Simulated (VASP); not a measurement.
# TiBe3AlB4 (P6/mmm) in VASP: single point with PBE

Aim: the single point of TiBe3AlB4 with PBE.

Program: VASP 6.6.1. These are calculated values, not measurements. Logs are shortened: lines on timing, memory, paths and dates and some standing lists are left out, and cuts for length are marked.

### Step 1. The cell of the first run

It takes space group P6/mmm (No. 191, hexagonal). The conventional cell has a = 6.000 Å, b = 6.000 Å, c = 4.430 Å, α = 90.00°, β = 90.00°, γ = 120.00°. Within 2.9 Å of Ti (site symmetry 6/mmm) lie 2 Al at 2.22 Å. Be (site symmetry mmm) has 2 B at 1.73 Å within 2.3 Å. Within 3.1 Å of Al (site symmetry 6/mmm) lie 2 Ti at 2.22 Å and 6 Be at 3.00 Å. B (site symmetry -6m2) has 3 Be at 1.73 Å and 2 B at 2.22 Å within 2.3 Å. Within 2.9 Å of B (site symmetry -6m2) lie 2 B at 2.22 Å and 6 Be at 2.81 Å.

The cell was generated, and may not be a known phase.

### Step 2. Single point, PBE, collinear spin

INCAR

```
SYSTEM = TiBe3AlB4
  PREC = Accurate
  ENCUT = 600
  EDIFF = 1E-6
  ISMEAR = 0
  SIGMA = 0.1
  LREAL = .False.
  LASPH = .True.
  NELM = 200
  ALGO = Normal
  ISIF = 2
  LWAVE = .False.
  LCHARG = .False.
  ISPIN = 2
  MAGMOM = 0.58 0 0 0 0 0 0 0 0
  LORBIT = 11
  LMAXMIX = 4
  GGA = PE
  NBANDS = 30
  GGA_COMPAT = .False.
```

KPOINTS

```
Automatic mesh
0
Gamma
  6 6 10
  0 0 0
```

POSCAR

```
TiBe3AlB4
1.0
    6.0002617906      0.0000000000      0.0000000000
   -3.0001308953      5.1963791400      0.0000000000
    0.0000000000      0.0000000000      4.4304021296
Ti Be Al B
1 3 1 4
Direct
    0.0000000000      0.0000000000      0.5000000000
    0.5000000000      0.0000000000      0.0000000000
    0.0000000000      0.5000000000      0.0000000000
    0.5000000000      0.5000000000      0.0000000000
    0.0000000000      0.0000000000      0.0000000000
    0.3333333333      0.6666666667      0.0000000000
    0.6666666667      0.3333333333      0.0000000000
    0.3333333333      0.6666666667      0.5000000000
    0.6666666667      0.3333333333      0.5000000000
```

Potentials or basis: VASP PAW PBE potentials, release 64 (Ti_sv, Be, Al, B).

Run with:

```bash
cat potpaw_PBE.64/Ti_sv/POTCAR potpaw_PBE.64/Be/POTCAR potpaw_PBE.64/Al/POTCAR potpaw_PBE.64/B/POTCAR > POTCAR
mpirun -np 1 vasp_std > vasp.out
```

OUTCAR:

```text
SYSTEM = TiBe3AlB4
   PREC = Accurate
   ENCUT = 600
   EDIFF = 1E-6
   ISMEAR = 0
   LREAL = .False.
   LASPH = .True.
   NELM = 200
   ISIF = 2
   ISPIN = 2
   LORBIT = 11
   GGA = PE

 ion  position               nearest neighbor table
   1  0.000  0.000  0.500-   5 2.22   5 2.22
   2  0.500  0.000  0.000-   6 1.73   7 1.73
   3  0.000  0.500  0.000-   6 1.73   7 1.73
   4  0.500  0.500  0.000-   6 1.73   7 1.73
   5  0.000  0.000  0.000-   1 2.22   1 2.22
   6  0.333  0.667  0.000-   2 1.73   3 1.73   4 1.73
   7  0.667  0.333  0.000-   2 1.73   3 1.73   4 1.73
   8  0.333  0.667  0.500-
   9  0.667  0.333  0.500-

  LATTYP: Found a hexagonal cell.
 ALAT       =     6.0002617906
 C/A-ratio  =     0.7383681386

  Lattice vectors:

 A1 = (   6.0002617906,   0.0000000000,   0.0000000000)
 A2 = (  -3.0001308953,   5.1963791400,   0.0000000000)
 A3 = (   0.0000000000,   0.0000000000,   4.4304021296)

Analysis of symmetry for initial positions (statically):
=====================================================================
 Subroutine PRICEL returns:
 Original cell was already a primitive cell.

 Routine SETGRP: Setting up the symmetry group for a
 hexagonal supercell.

 Subroutine GETGRP returns: Found 24 space group operations
 (whereof 24 operations were pure point group operations)
 out of a pool of 24 trial point group operations.

The static configuration has the point symmetry D_6h.

Analysis of symmetry for dynamics (positions and initial velocities):
=====================================================================
 Subroutine PRICEL returns:
 Original cell was already a primitive cell.

 Routine SETGRP: Setting up the symmetry group for a
 hexagonal supercell.

 Subroutine GETGRP returns: Found 24 space group operations
 (whereof 24 operations were pure point group operations)
 out of a pool of 24 trial point group operations.

The dynamic configuration has the point symmetry D_6h.

Analysis of structural, dynamic, and magnetic symmetry:
=====================================================================
 Subroutine PRICEL returns:
 Original cell was already a primitive cell.

 Routine SETGRP: Setting up the symmetry group for a
 hexagonal supercell.

 Subroutine GETGRP returns: Found 24 space group operations
 (whereof 24 operations were pure point group operations)
 out of a pool of 24 trial point group operations.

The overall configuration has the point symmetry D_6h.

 Subroutine INISYM returns: Found 24 space group operations
 (whereof 24 operations are pure point group operations),
 and found     1 'primitive' translations

----------------------------------------------------------------------------------------

                                     Primitive cell

  volume of cell :     138.1383

  direct lattice vectors                    reciprocal lattice vectors
     6.000261791  0.000000000  0.000000000     0.166659395  0.096220847  0.000000000
    -3.000130895  5.196379140  0.000000000     0.000000000  0.192441693  0.000000000
     0.000000000  0.000000000  4.430402130     0.000000000  0.000000000  0.225713145

  length of vectors
     6.000261791  6.000261791  4.430402130     0.192441693  0.192441693  0.225713145

  position of ions in fractional coordinates (direct lattice)
     0.000000000  0.000000000  0.500000000
     0.500000000  0.000000000  0.000000000
     0.000000000  0.500000000  0.000000000
     0.500000000  0.500000000  0.000000000
     0.000000000  0.000000000  0.000000000
     0.333333333  0.666666667  0.000000000
     0.666666667  0.333333333  0.000000000
     0.333333333  0.666666667  0.500000000
     0.666666667  0.333333333  0.500000000

  ion indices of the primitive-cell ions
   primitive index   ion index
                 1           1
                 2           2
                 3           3
                 4           4
                 5           5
                 6           6
                 7           7
                 8           8
                 9           9

----------------------------------------------------------------------------------------

 KPOINTS: Automatic mesh
[... 57 lines left out ...]
   NGXF,Y,Z  is equivalent  to a cutoff of  26.60, 26.60, 27.02 a.u.
 SYSTEM =  TiBe3AlB4
   PREC   = accura    normal or accurate (medium, high low for compatibility)
   ISTART =      0    job   : 0-new  1-cont  2-samecut
   ICHARG =      2    charge: 1-file 2-atom 10-const
   ISPIN  =      2    spin polarized calculation?
   LNONCOLLINEAR =      F non collinear calculations
   LSORBIT =      F    spin-orbit coupling
   LASPH  =      T    aspherical Exc in radial PAW
   ENCUT  =  600.0 eV  44.10 Ry    6.64 a.u.  11.98 11.98  8.85*2*pi/ulx,y,z
   NELM   =    200;   NELMIN=  2; NELMDL= -5     # of ELM steps
   EDIFF  = 0.1E-05   stopping-criterion for ELM
   LREAL  =      F    real-space projection
   EDIFFG = 0.1E-04   stopping-criterion for IOM
   NSW    =      0    number of steps for IOM
   IBRION =     -1    ionic relax: 0-MD 1-quasi-New 2-CG
   NFREE  =      0    steps in history (QN), initial steepest desc. (CG)
   ISIF   =      2    stress and relaxation
   ISYM   =      2    0-nonsym 1-usesym 2-fastsym
   POTIM  = 0.5000    time-step for ionic-motion
   TEBEG  =    0.0;   TEEND  =   0.0 temperature during run
   PSTRESS=    0.0 pullay stress
   NELECT =      33.0000    total number of electrons
   NUPDOWN=      -1.0000    fix difference up-down
   EMIN   =  10.00;   EMAX   =-10.00  energy-range for DOS
   EFERMI =   0.00;   METHOD = LEGACY
   ISMEAR =     0;   SIGMA  =   0.10  broadening in eV -4-tet -1-fermi 0-gaus
   EFERMI_NEDOS =   21; number of points for ismear=-14 and -15
   IALGO  =     38    algorithm
   IMIX   =      4    mixing-type and parameters
     AMIX     =   0.40;   BMIX     =  1.00
     AMIX_MAG =   1.60;   BMIX_MAG =  1.00
  volume/ion in A,a.u.               =      15.35       103.58
  Fermi-wavevector in a.u.,A,eV,Ry     =   1.015800  1.919583 14.039159  1.031849
  Thomas-Fermi vector in A             =   2.149107
   LORBIT       =     11    0 simple, 1 ext, 2 COOP (PROOUT), +10 PAW based schemes
   GGA     = PE    functional components
   LHFCALC =     F    Hartree Fock is set to
   AEXX    =    0.0000 exact exchange contribution
   IVDW    =     0    specifies the selected vdW correction
   LEPSILON=     F    determine dielectric tensor
   LRPA    =     F    only Hartree local field effects (RPA)
 spin polarized calculation
 Gauss-broadening in eV      SIGMA  =   0.10
  energy-cutoff  :      600.00
  volume of cell :      138.14
 maximum number of plane-waves:      4635
 NGX is ok and might be reduce to    48

 number of electron      32.9999999 magnetization       2.2379971

 Free energy of the ion-electron system (eV)
  ---------------------------------------------------
  ext. energy  EPLUGINS =         0.00000000
  ---------------------------------------------------
  free energy    TOTEN  =       -33.30508168 eV

  energy without entropy =      -33.28470091  energy(sigma->0) =      -33.29489129

 E-fermi :   3.2367     XC(G=0):  -9.1491

 val. band max:        3.2332263409   @ k =   0.3333   0.3333   0.4000
 cond. band min:       3.2524111940   @ k =   0.5000   0.0000   0.4000
 fundamental gap:      0.0191848531
 Fermi energy:         3.2366551363

 spin component 1

 k-point     1 :       0.0000    0.0000    0.0000
  band No.  band energies     occupation
      1     -54.3749      1.00000
      2     -30.7890      1.00000
      3     -30.7890      1.00000
      4     -30.5880      1.00000
      5      -6.3585      1.00000
      6      -4.7237      1.00000
[... 733 lines left out ...]
     27       6.2270      0.00000
     28       8.2424      0.00000

 [... further k-points ...]

 spin component 2

 k-point     1 :       0.0000    0.0000    0.0000
  band No.  band energies     occupation
      1     -53.0741      1.00000
      2     -29.6149      1.00000
      3     -29.6149      1.00000
      4     -29.0108      1.00000
      5      -6.2673      1.00000
      6      -4.6515      1.00000
[... 733 lines left out ...]
     27       6.5676      0.00000
     28       8.3924      0.00000

 [... further k-points ...]

 [bands above 28 left out]

------------------------ aborting loop because EDIFF is reached ----------------------------------------

  FORCE on cell =-STRESS in cart. coord.  units (eV):
  Direction    XX          YY          ZZ          XY          YZ          ZX
  --------------------------------------------------------------------------------------
  -------------------------------------------------------------------------------------
  Total       -0.0033647     -0.0033647     -0.1136168      0.0000000     -0.0000000      0.0000000
  in kB       -0.0390245     -0.0390245     -1.3177679      0.0000000     -0.0000000      0.0000000
  external PRESSURE =      -0.4652723 kB  Pullay stress =       0.0000000 kB

 VOLUME and BASIS-vectors are now :
 -----------------------------------------------------------------------------
  energy-cutoff  :      600.00
  volume of cell :      138.14
      direct lattice vectors                 reciprocal lattice vectors
     6.000261791  0.000000000  0.000000000     0.166659395  0.096220847  0.000000000
    -3.000130895  5.196379140  0.000000000     0.000000000  0.192441693  0.000000000
     0.000000000  0.000000000  4.430402130     0.000000000  0.000000000  0.225713145

 POSITION                                       TOTAL-FORCE (eV/Angst)
 -----------------------------------------------------------------------------------
      0.00000      0.00000      2.21520         0.000000      0.000000      0.000000
      3.00013      0.00000      0.00000         0.000000      0.000000      0.000000
     -1.50007      2.59819      0.00000         0.000000      0.000000      0.000000
      1.50007      2.59819      0.00000         0.000000      0.000000      0.000000
      0.00000      0.00000      0.00000         0.000000      0.000000      0.000000
     -0.00000      3.46425      0.00000         0.000000     -0.000000      0.000000
      3.00013      1.73213      0.00000        -0.000000      0.000000      0.000000
     -0.00000      3.46425      2.21520        -0.000000      0.000000      0.000000
      3.00013      1.73213      2.21520         0.000000      0.000000     -0.000000
 -----------------------------------------------------------------------------------
    total drift:                               -0.000000      0.000000      0.000000

  FREE ENERGIE OF THE ION-ELECTRON SYSTEM (eV)
  ---------------------------------------------------
  free  energy   TOTEN  =       -33.3050816755 eV

  energy  without entropy=      -33.2847009131  energy(sigma->0) =      -33.29489129

 total charge

# of ion       s       p       d       tot
------------------------------------------
    1        2.221   6.022   2.140  10.384
    2        0.487   0.614   0.000   1.101
    3        0.487   0.614   0.000   1.101
    4        0.487   0.614   0.000   1.101
    5        0.590   0.323   0.000   0.913
    6        0.762   1.147   0.000   1.909
    7        0.762   1.147   0.000   1.909
    8        0.785   0.580   0.000   1.365
    9        0.785   0.580   0.000   1.365
--------------------------------------------------
tot          7.365  11.642   2.140  21.146

 magnetization (x)

# of ion       s       p       d       tot
------------------------------------------
    1        0.022   0.019   1.375   1.417
    2        0.015   0.010   0.000   0.025
    3        0.015   0.010   0.000   0.025
    4        0.015   0.010   0.000   0.025
    5       -0.002   0.055   0.000   0.053
    6        0.007   0.046   0.000   0.054
    7        0.007   0.046   0.000   0.054
    8       -0.002  -0.001   0.000  -0.003
    9       -0.002  -0.001   0.000  -0.003
--------------------------------------------------
tot          0.076   0.194   1.375   1.645
```

It took 10 min on 1 thread of Intel Xeon 8259CL, shared host; peak memory 0.57 GiB.

Results:

```
Free energy                                           : -33.3051 eV
Pressure                                              : 0.0 GPa
Net moment                                            : 2.24 μB per cell
Site moments                                          : Ti +1.42; Be +0.03; Al +0.05; B +0.05, -0.00 (each value once) μB
Valence electrons inside the program's atomic spheres : Ti 10.38; Be 1.10; Al 0.91; B 1.91, 1.36 (each value once)
```
